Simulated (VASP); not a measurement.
# NaScTe2 in VASP: a series of runs

The runs below take NaScTe2 through single point, with PBEsol.

All numbers are computed with VASP 6.6.1; they aren't measurements. Logs are shortened: lines on timing, memory, paths and dates and some standing lists are left out, and cuts for length are marked.

### Step 1. The cell of the first run

The typed cell holds 8 atoms: a = 4.156 Å, b = 5.946 Å, c = 9.104 Å, α = 89.97°, β = 90.00°, γ = 90.00°.

### Step 2. Single point, PBEsol

The input, INCAR:

```
PREC     = Accurate       # precision mode
ENCUT    = 520            # plane-wave cutoff, eV
EDIFF    = 1E-7           # SCF threshold, eV
ISMEAR   = -1             # smearing method
SIGMA    = 0.05           # smearing width, eV
LREAL    = F              # projectors in reciprocal space
LASPH    = T              # aspherical terms in the spheres
NELM     = 60             # most SCF steps
ALGO     = Normal         # electronic algorithm
ISIF     = 2              # what is computed and relaxed
LWAVE    = F              # write WAVECAR
LCHARG   = F              # write CHGCAR
GGA      = PS             # functional
NBANDS   = 40             # bands
```

The input, KPOINTS:

```
Automatic mesh
0
Gamma
  4 4 2
```

The input, POSCAR:

```
NaScTe2
1.0
    4.1562345531     -0.0000505004     -0.0001099906
    0.0001470378      5.9464143183      0.0014096983
    0.0002807151      0.0021995691      9.1041482683
Na Te Sc
2 4 2
Direct
    0.0005985541     -0.0015046773      0.8933111122
    0.4998432927      0.4989072048      0.1065635180
    0.0001928877      0.4984899725      0.8383770330
    0.5002857776     -0.0010903157      0.1615541618
    0.0001710007      0.4987873368      0.3957652810
    0.5002299506     -0.0011123559      0.6040821695
    0.0001816224     -0.0013403670      0.3759735152
    0.5002848355      0.4991100511      0.6240004245
```

Potentials or basis: VASP PAW PBE potentials, release 64 (Na_pv, Te, Sc_sv).

Started as:

```console
$ cat potpaw_PBE.64/Na_pv/POTCAR potpaw_PBE.64/Te/POTCAR potpaw_PBE.64/Sc_sv/POTCAR > POTCAR
$ mpirun -np 1 vasp_std > vasp.out
```

OUTCAR:

```text
PREC = Accurate
   ENCUT = 520
   EDIFF = 1E-7
   ISMEAR = -1
   LREAL = F
   LASPH = T
   NELM = 60
   ISIF = 2
   GGA = PS

 ion  position               nearest neighbor table
   1  0.001  0.998  0.893-   3 3.01   3 3.02   4 3.21   4 3.21
   2  0.500  0.499  0.107-   4 3.01   4 3.02   3 3.21   3 3.21
   3  0.000  0.498  0.838-   8 2.85   8 2.85   1 3.01   1 3.02   2 3.21   2 3.21
   4  0.500  0.999  0.162-   7 2.85   7 2.85   2 3.01   2 3.02   1 3.21   1 3.21
   5  0.000  0.499  0.396-   8 2.94   8 2.94   7 2.98   7 2.98
   6  0.500  0.999  0.604-   7 2.94   7 2.94   8 2.98   8 2.98
   7  0.000  0.999  0.376-   4 2.85   4 2.85   6 2.94   6 2.94   5 2.98   5 2.98
   8  0.500  0.499  0.624-   3 2.85   3 2.85   5 2.94   5 2.94   6 2.98   6 2.98

  LATTYP: Found a simple monoclinic cell.
 ALAT       =     9.1041485383
 B/A-ratio  =     0.4565209517
 C/A-ratio  =     1.1941462868
 COS(beta)  =    -0.8371565248

  Lattice vectors:

 A1 = (   0.0002807151,   0.0021995691,   9.1041482683)
 A2 = (   4.1562345531,  -0.0000505004,  -0.0001099906)
 A3 = (  -0.0001336773,   5.9442147492,  -9.1027385700)

Analysis of symmetry for initial positions (statically):
=====================================================================
 Subroutine PRICEL returns:
 Original cell was already a primitive cell.

 Routine SETGRP: Setting up the symmetry group for a
 simple monoclinic supercell.

 Subroutine GETGRP returns: Found  1 space group operations
 (whereof  1 operations were pure point group operations)
 out of a pool of  4 trial point group operations.

The static configuration has the point symmetry C_1 .

Analysis of symmetry for dynamics (positions and initial velocities):
=====================================================================
 Subroutine PRICEL returns:
 Original cell was already a primitive cell.

 Routine SETGRP: Setting up the symmetry group for a
 simple monoclinic supercell.

 Subroutine GETGRP returns: Found  1 space group operations
 (whereof  1 operations were pure point group operations)
 out of a pool of  4 trial point group operations.

The dynamic configuration has the point symmetry C_1 .

 Subroutine INISYM returns: Found  1 space group operations
 (whereof  1 operations are pure point group operations),
 and found     1 'primitive' translations

----------------------------------------------------------------------------------------

                                     Primitive cell

  volume of cell :     225.0062

  direct lattice vectors                    reciprocal lattice vectors
     4.156234553 -0.000050500 -0.000109991     0.240602398 -0.000005948 -0.000007417
     0.000147038  5.946414318  0.001409698     0.000002042  0.168168581 -0.000040630
     0.000280715  0.002199569  9.104148268     0.000002906 -0.000026040  0.109840045

  length of vectors
     4.156234555  5.946414487  9.104148538     0.240602398  0.168168586  0.109840048

  position of ions in fractional coordinates (direct lattice)
     0.000598554  0.998495323  0.893311112
     0.499843293  0.498907205  0.106563518
     0.000192888  0.498489973  0.838377033
     0.500285778  0.998909684  0.161554162
     0.000171001  0.498787337  0.395765281
     0.500229951  0.998887644  0.604082170
     0.000181622  0.998659633  0.375973515
     0.500284835  0.499110051  0.624000424

  ion indices of the primitive-cell ions
   primitive index   ion index
                 1           1
                 2           2
                 3           3
                 4           4
                 5           5
                 6           6
                 7           7
                 8           8

----------------------------------------------------------------------------------------

 KPOINTS: Automatic mesh

Automatic generation of k-mesh.
 Grid dimensions read from file:
 generate k-points for:    4    4    2

 Generating k-lattice:

  Cartesian coordinates                     Fractional coordinates (reciprocal lattice)
     0.060150599 -0.000001487 -0.000001854     0.250000000  0.000000000  0.000000000
     0.000000511  0.042042145 -0.000010157    -0.000000000  0.250000000 -0.000000000
     0.000001453 -0.000013020  0.054920023     0.000000000 -0.000000000  0.500000000

  Length of vectors
     0.060150599  0.042042146  0.054920024

  Shift w.r.t. Gamma in fractional coordinates (k-lattice)
     0.000000000  0.000000000  0.000000000

 Subroutine IBZKPT returns following result:
 ===========================================

 Found     20 irreducible k-points:

 Following reciprocal coordinates:
            Coordinates               Weight
  0.000000  0.000000  0.000000      1.000000
  0.250000  0.000000 -0.000000      2.000000
  0.500000  0.000000 -0.000000      1.000000
  0.000000  0.250000  0.000000      2.000000
  0.250000  0.250000  0.000000      2.000000
  0.250000 -0.250000 -0.000000      2.000000
[... 12 lines left out ...]
  0.250000  0.500000  0.500000      2.000000
  0.500000  0.500000  0.500000      1.000000
   k-points           NKPTS =     20   k-points in BZ     NKDIM =     20   number of bands    NBANDS=     40
   number of dos      NEDOS =    301   number of ions     NIONS =      8
   total plane-waves  NPLWV = 107520
   dimension x,y,z NGX =    32 NGY =   48 NGZ =   70
   dimension x,y,z NGXF=    64 NGYF=   96 NGZF=  140
   ions per type =               2   4   2
   NGX,Y,Z   is equivalent  to a cutoff of  12.80, 13.42, 12.78 a.u.
   NGXF,Y,Z  is equivalent  to a cutoff of  25.60, 26.84, 25.56 a.u.
 SYSTEM =  unknown system
   PREC   = accura    normal or accurate (medium, high low for compatibility)
   ISTART =      0    job   : 0-new  1-cont  2-samecut
   ICHARG =      2    charge: 1-file 2-atom 10-const
   ISPIN  =      1    spin polarized calculation?
   LNONCOLLINEAR =      F non collinear calculations
   LSORBIT =      F    spin-orbit coupling
   LASPH  =      T    aspherical Exc in radial PAW
   ENCUT  =  520.0 eV  38.22 Ry    6.18 a.u.   7.73 11.06 16.93*2*pi/ulx,y,z
   NELM   =     60;   NELMIN=  2; NELMDL= -5     # of ELM steps
   EDIFF  = 0.1E-06   stopping-criterion for ELM
   LREAL  =      F    real-space projection
   EDIFFG = 0.1E-05   stopping-criterion for IOM
   NSW    =      0    number of steps for IOM
   IBRION =     -1    ionic relax: 0-MD 1-quasi-New 2-CG
   NFREE  =      0    steps in history (QN), initial steepest desc. (CG)
   ISIF   =      2    stress and relaxation
   ISYM   =      2    0-nonsym 1-usesym 2-fastsym
   POTIM  = 0.5000    time-step for ionic-motion
   TEBEG  =    0.0;   TEEND  =   0.0 temperature during run
   PSTRESS=    0.0 pullay stress
   NELECT =      60.0000    total number of electrons
   NUPDOWN=      -1.0000    fix difference up-down
   EMIN   =  10.00;   EMAX   =-10.00  energy-range for DOS
   EFERMI =   0.00;   METHOD = LEGACY
   ISMEAR =    -1;   SIGMA  =   0.05  broadening in eV -4-tet -1-fermi 0-gaus
   EFERMI_NEDOS =   21; number of points for ismear=-14 and -15
   IALGO  =     38    algorithm
   IMIX   =      4    mixing-type and parameters
     AMIX     =   0.40;   BMIX     =  1.00
     AMIX_MAG =   1.60;   BMIX_MAG =  1.00
  volume/ion in A,a.u.               =      28.13       189.80
  Fermi-wavevector in a.u.,A,eV,Ry     =   1.053724  1.991251 15.107029  1.110335
  Thomas-Fermi vector in A             =   2.188857
   LORBIT       =      0    0 simple, 1 ext, 2 COOP (PROOUT), +10 PAW based schemes
   GGA     = PS    functional components
   LHFCALC =     F    Hartree Fock is set to
   AEXX    =    0.0000 exact exchange contribution
   IVDW    =     0    specifies the selected vdW correction
   LEPSILON=     F    determine dielectric tensor
   LRPA    =     F    only Hartree local field effects (RPA)
 non-spin polarized calculation
  energy-cutoff  :      520.00
  volume of cell :      225.01
 maximum number of plane-waves:      6092
 NGX is ok and might be reduce to    32
   NGX = 15   NGY = 23   NGZ = 33

 number of electron      60.0000019 magnetization

 Free energy of the ion-electron system (eV)
  ---------------------------------------------------
  ext. energy  EPLUGINS =         0.00000000
  ---------------------------------------------------
  free energy    TOTEN  =       -39.20646445 eV

  energy without entropy =      -39.20586170  energy(sigma->0) =      -39.20616308

 E-fermi :   4.5997     XC(G=0):  -9.1104

 val. band max:        4.3902693488   @ k =   0.0000   0.0000   0.0000
 cond. band min:       4.8549010246   @ k =   0.5000   0.0000  -0.0000
 fundamental gap:      0.4646316758
 Fermi energy:         4.5996878666

 k-point     1 :       0.0000    0.0000    0.0000
  band No.  band energies     occupation
      1     -45.6924      2.00000
      2     -45.6908      2.00000
      3     -24.4611      2.00000
      4     -24.4489      2.00000
      5     -24.3764      2.00000
      6     -24.3697      2.00000
[... 32 lines left out ...]
     39       7.1321      0.00000
     40       7.4413      0.00000

 k-point     2 :       0.2500    0.0000   -0.0000
  band No.  band energies     occupation
      1     -45.6917      2.00000
      2     -45.6905      2.00000
      3     -24.4585      2.00000
      4     -24.4499      2.00000
      5     -24.3733      2.00000
      6     -24.3711      2.00000
[... 32 lines left out ...]
     39       6.8808      0.00000
     40       7.2071      0.00000

 k-point     3 :       0.5000    0.0000   -0.0000
  band No.  band energies     occupation
      1     -45.6911      2.00000
      2     -45.6902      2.00000
      3     -24.4539      2.00000
      4     -24.4530      2.00000
      5     -24.3793      2.00000
      6     -24.3786      2.00000
[... 32 lines left out ...]
     39       7.1332      0.00000
     40       7.1336      0.00000

 k-point     4 :       0.0000    0.2500    0.0000
  band No.  band energies     occupation
      1     -45.6922      2.00000
      2     -45.6910      2.00000
      3     -24.4596      2.00000
      4     -24.4510      2.00000
      5     -24.3750      2.00000
      6     -24.3703      2.00000
[... 32 lines left out ...]
     39       7.4978      0.00000
     40       7.5303      0.00000
[... 600 lines left out ...]
     39       7.6381      0.00000
     40       7.6465      0.00000

 k-point    19 :       0.2500    0.5000    0.5000
  band No.  band energies     occupation
      1     -45.6916      2.00000
      2     -45.6907      2.00000
      3     -24.4552      2.00000
      4     -24.4543      2.00000
      5     -24.3705      2.00000
      6     -24.3697      2.00000
[... 32 lines left out ...]
     39       7.8224      0.00000
     40       7.8264      0.00000

 k-point    20 :       0.5000    0.5000    0.5000
  band No.  band energies     occupation
      1     -45.6911      2.00000
      2     -45.6902      2.00000
      3     -24.4545      2.00000
      4     -24.4536      2.00000
      5     -24.3773      2.00000
      6     -24.3764      2.00000
[... 32 lines left out ...]
     39       7.3098      0.00000
     40       7.3114      0.00000

------------------------ aborting loop because EDIFF is reached ----------------------------------------

  FORCE on cell =-STRESS in cart. coord.  units (eV):
  Direction    XX          YY          ZZ          XY          YZ          ZX
  --------------------------------------------------------------------------------------
  -------------------------------------------------------------------------------------
  Total        0.1887330      0.1643317      0.1702199     -0.0003349     -0.0096546      0.0037103
  in kB        1.3438907      1.1701389      1.2120661     -0.0023846     -0.0687467      0.0264198
  external PRESSURE =       1.2420319 kB  Pullay stress =       0.0000000 kB

 VOLUME and BASIS-vectors are now :
 -----------------------------------------------------------------------------
  energy-cutoff  :      520.00
  volume of cell :      225.01
      direct lattice vectors                 reciprocal lattice vectors
     4.156234553 -0.000050500 -0.000109991     0.240602398 -0.000005948 -0.000007417
     0.000147038  5.946414318  0.001409698     0.000002042  0.168168581 -0.000040630
     0.000280715  0.002199569  9.104148268     0.000002906 -0.000026040  0.109840045

 POSITION                                       TOTAL-FORCE (eV/Angst)
 -----------------------------------------------------------------------------------
      0.00289      5.93943      8.13424        -0.001055     -0.000273     -0.000332
      2.07757      2.96692      0.97082         0.000973      0.000064      0.001268
      0.00111      2.96607      7.63341        -0.000230      0.001772      0.015974
      2.07950      5.94026      1.47217        -0.000251     -0.000522     -0.016039
      0.00090      2.96687      3.60381         0.000419     -0.000255     -0.013053
      2.07939      5.94110      5.50101         0.000386     -0.000112      0.018053
      0.00101      5.93927      3.42433         0.000906      0.001007     -0.003790
      2.07955      2.96926      5.68164        -0.001148     -0.001681     -0.002080
 -----------------------------------------------------------------------------------
    total drift:                               -0.000072     -0.000498      0.000103

  FREE ENERGIE OF THE ION-ELECTRON SYSTEM (eV)
  ---------------------------------------------------
  free  energy   TOTEN  =       -39.2064644526 eV

  energy  without entropy=      -39.2058617005  energy(sigma->0) =      -39.20616308
```

It took 5.1 min on 1 thread of Intel Xeon 8259CL, shared host; peak memory 0.42 GiB.

Results:

```
Free energy            : -39.2065 eV
Pressure               : 0.1 GPa
Largest force          : 0.018 eV/Å
Band gap on the k mesh : 0.46 eV, indirect (least direct gap 0.50 eV)
```

Forces in eV/Å, atoms in the order of the input:
```
Na  -0.001  0.000  0.000
Na   0.001  0.000  0.001
Te   0.000  0.002  0.016
Te   0.000 -0.001 -0.016
Te   0.000  0.000 -0.013
Te   0.000  0.000  0.018
Sc   0.001  0.001 -0.004
Sc  -0.001 -0.002 -0.002
```

Levels at points of the mesh, in eV from the valence-band top:
```
           k point  band 28  band 29  band 30  band 31  band 32  band 33
(0.00, 0.00, 0.00)    -0.48    -0.33     0.00     0.50     0.90     1.04
(0.50, 0.00, 0.00)    -1.65    -1.59    -1.59     0.46     0.47     1.61
(0.00, 0.50, 0.00)    -1.18    -0.98    -0.97     0.82     0.82     1.71
(0.50, 0.50, 0.00)    -1.79    -1.47    -1.47     1.42     1.43     1.56
(0.00, 0.00, 0.50)    -1.16    -0.75    -0.12     0.68     0.90     1.04
(0.50, 0.00, 0.50)    -1.71    -1.67    -1.67     0.64     0.64     1.61
(0.00, 0.50, 0.50)    -0.95    -0.64    -0.64     0.91     0.91     1.69
(0.50, 0.50, 0.50)    -2.15    -1.28    -1.28     1.40     1.40     1.46
```

Caveat: the PAW data sets were made with another functional, which shifts forces and pressure a little; spin-orbit coupling is left out, which moves the levels of the heavy elements. A k mesh can miss the band edges.

### Step 3. Single point, PBEsol

The input, INCAR:

```
ALGO = Normal
EDIFF = 1E-6
ENCUT = 520
GGA = PS
ISIF = 2
ISMEAR = -1
LASPH = T
LCHARG = F
LREAL = F
LWAVE = F
NBANDS = 40
NELM = 60
PREC = Accurate
SIGMA = 0.03
```

The input, KPOINTS:

```
k-points
0
Gamma
  6 4 2
```

The input, POSCAR:

```
NaScTe2
1.0
    4.1360125027      0.0000000000      0.0000000000
    0.0000000000      5.9546276151      0.0000000000
    0.0000000000      0.0000000000      9.1241199211
Na Te Sc
2 4 2
Direct
    0.0000000000      0.0000000000      0.8923278053
    0.5000000000      0.5000000000      0.1076721947
    0.0000000000      0.5000000000      0.8394051670
    0.5000000000      0.0000000000      0.1605948330
    0.0000000000      0.5000000000      0.3964800225
    0.5000000000      0.0000000000      0.6035199775
    0.0000000000      0.0000000000      0.3757009154
    0.5000000000      0.5000000000      0.6242990846
```

Potentials or basis: VASP PAW PBE potentials, release 64 (Na_pv, Te, Sc_sv).

Started as:

```console
$ cat potpaw_PBE.64/Na_pv/POTCAR potpaw_PBE.64/Te/POTCAR potpaw_PBE.64/Sc_sv/POTCAR > POTCAR
$ mpirun -np 1 vasp_std > vasp.out
```

Wall time 5.8 min (1 thread of Intel Xeon 8259CL, shared host); peak memory 0.44 GiB.

The run converged. Its results:

```
Free energy            : -39.2434 eV
Pressure               : 0.1 GPa
Largest force          : 0.015 eV/Å
Band gap on the k mesh : 0.44 eV, indirect (least direct gap 0.46 eV)
```

Forces on the atoms (eV/Å):
```
Na   0.000  0.000  0.002
Na   0.000  0.000 -0.002
Te   0.000  0.000  0.013
Te   0.000  0.000 -0.013
Te   0.000  0.000 -0.015
Te   0.000  0.000  0.015
Sc   0.000  0.000  0.000
Sc   0.000  0.000  0.000
```

Levels at points of the mesh, in eV from the valence-band top:
| k point | band 26 | band 27 | band 28 | band 29 | band 30 | band 31 | band 32 | band 33 | band 34 | band 35 |
| --- | --- | --- | --- | --- | --- | --- | --- | --- | --- | --- |
| (0.00, 0.00, 0.00) | -1.71 | -1.33 | -0.53 | -0.36 | 0.00 | 0.46 | 0.89 | 1.00 | 1.29 | 1.44 |
| (0.50, 0.00, 0.00) | -1.84 | -1.70 | -1.70 | -1.61 | -1.61 | 0.44 | 0.44 | 1.59 | 1.59 | 1.67 |
| (0.00, 0.50, 0.00) | -1.79 | -1.24 | -1.24 | -0.96 | -0.96 | 0.79 | 0.79 | 1.69 | 1.69 | 1.78 |
| (0.50, 0.50, 0.00) | -2.63 | -1.84 | -1.84 | -1.51 | -1.51 | 1.39 | 1.39 | 1.53 | 1.53 | 1.81 |
| (0.00, 0.00, 0.50) | -1.73 | -1.60 | -1.13 | -0.79 | -0.13 | 0.64 | 0.89 | 1.01 | 1.46 | 1.51 |
| (0.50, 0.00, 0.50) | -2.00 | -1.76 | -1.76 | -1.70 | -1.70 | 0.62 | 0.62 | 1.57 | 1.57 | 1.60 |
| (0.00, 0.50, 0.50) | -1.84 | -0.93 | -0.93 | -0.68 | -0.68 | 0.88 | 0.88 | 1.66 | 1.66 | 1.67 |
| (0.50, 0.50, 0.50) | -2.44 | -2.18 | -2.18 | -1.32 | -1.32 | 1.36 | 1.36 | 1.43 | 1.43 | 1.79 |

Caveat: the PAW data sets were made with another functional, which shifts forces and pressure a little; spin-orbit coupling is left out, which moves the levels of the heavy elements.
